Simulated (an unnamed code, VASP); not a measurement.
## Two plane-wave programs on Ga2Sb2CO

The input INCAR:

```
PREC = Accurate ; ENCUT = 520
EDIFF = 1E-6 ; ISMEAR = 0
SIGMA = 0.1 ; LREAL = F
LASPH = T ; NELM = 100
ALGO = Normal ; ISIF = 2
LWAVE = F ; LCHARG = F
LDIPOL = T ; IDIPOL = 3
DIPOL = 0.5 0.5 0.352 ; GGA = PE
IVDW = 12 ; NBANDS = 32
```

KPOINTS

```
regular mesh
0
Gamma
  6 6 1
```

File POSCAR:

```
Ga2Sb2CO
1.0
    4.3343814647      0.0000000000      0.0000000000
   -2.1671907324      3.7536844581      0.0000000000
    0.0000000000      0.0000000000     23.6197422994
Sb Ga O C
2 2 1 1
Direct
    0.0000000000      0.0000000000      0.1693498578
    0.3333333333      0.6666666667      0.3259656336
    0.3333333333      0.6666666667      0.2068080104
    0.6666666667      0.3333333333      0.3585874135
    0.6666666667      0.5555555556      0.5025347927
    0.6666666667      0.5555555556      0.5512228768
```

Input for the unnamed code:

```yaml
crystal:
  lattice:
    - [4.3343814647, 0.0, 0.0]
    - [-2.1671907324, 3.7536844581, 0.0]
    - [0.0, 0.0, 23.6197422994]
  atoms:
    - { symbol: Sb, position: [0.0, 0.0, 0.1693498578] }
    - { symbol: Ga, position: [0.3333333333, 0.6666666667, 0.2068080104] }
    - { symbol: Sb, position: [0.3333333333, 0.6666666667, 0.3259656336] }
    - { symbol: Ga, position: [0.6666666667, 0.3333333333, 0.3585874135] }
    - { symbol: O, position: [0.6666666667, 0.5555555556, 0.5025347927] }
    - { symbol: C, position: [0.6666666667, 0.5555555556, 0.5512228768] }
basis:
  ecutwfc: 420
kpoints:
  mp_grid: { grid: [6, 6, 1] }
hamiltonian:
  xc: pbe
  pseudopotentials: { kind: paw, paw: { folder: soft_1 } }
  dispersion: d3bj
scf:
  occupations: { method: gaussian, width: 0.1 }
output:
  forces: true
  eigenvalues: true
efield:
  axis: 3
  dipole_correction: true
  ramp_width: 0.04
```

Alike in both runs: task single point; functional PBE; dispersion D3(BJ); k mesh 6 × 6 × 1; occupations gaussian, width 0.1 eV; no spin polarisation.

|  | VASP | unnamed code |
| --- | --- | --- |
| version | VASP 6.6.1 | unnamed code |
| potentials or method | VASP PAW PBE potentials, release 64 (Sb, Ga_d, O, C) | scalar-relativistic, plane waves, PAW |
| plane-wave cutoff (eV) | 520 | 420 |
| valence electrons in the cell | 46 | 66 |

The unnamed code gave:

* gap on the k mesh at the Fermi level (eV): 0.05
* least direct gap on the mesh (eV): 0.13
* rms of the force components (eV/Å): 0.506

Problem. What did VASP give for the same quantities?

Solution. gap on the k mesh at the Fermi level (eV): 0.05; least direct gap on the mesh (eV): 0.12; rms of the force components (eV/Å): 0.238.

One of these differences is far larger than is usual between the two programs; its cause wasn't traced. VASP's potentials hold 46 valence electrons a cell and the unnamed code's 66, so a difference there can come from the potentials and not from the codes.

Neither program's run includes spin-orbit coupling. Noted on VASP's run: the standard files for N, O and F lose accuracy on very short bonds.

Time and hardware:

|  | unnamed code | VASP |
| --- | --- | --- |
| wall time | 35 s | not given |
| run on | 1 thread | 1 core |
| processor | Arm Neoverse V1 | Intel Xeon 6975P-C (Granite Rapids) |
| launch command | `dft run input.yaml --threads 1 --pin off --max-ram 3072MiB --backend cpu --events-out ev --progress --plain --runs-dir out` | `mpirun -np 1 vasp_std > vasp.out` |

Each time is that of a single run on a host shared with other jobs, which can slow it. A run may also have computed things that aren't shown. The unnamed code was a development build. These times show the scale of the cost.
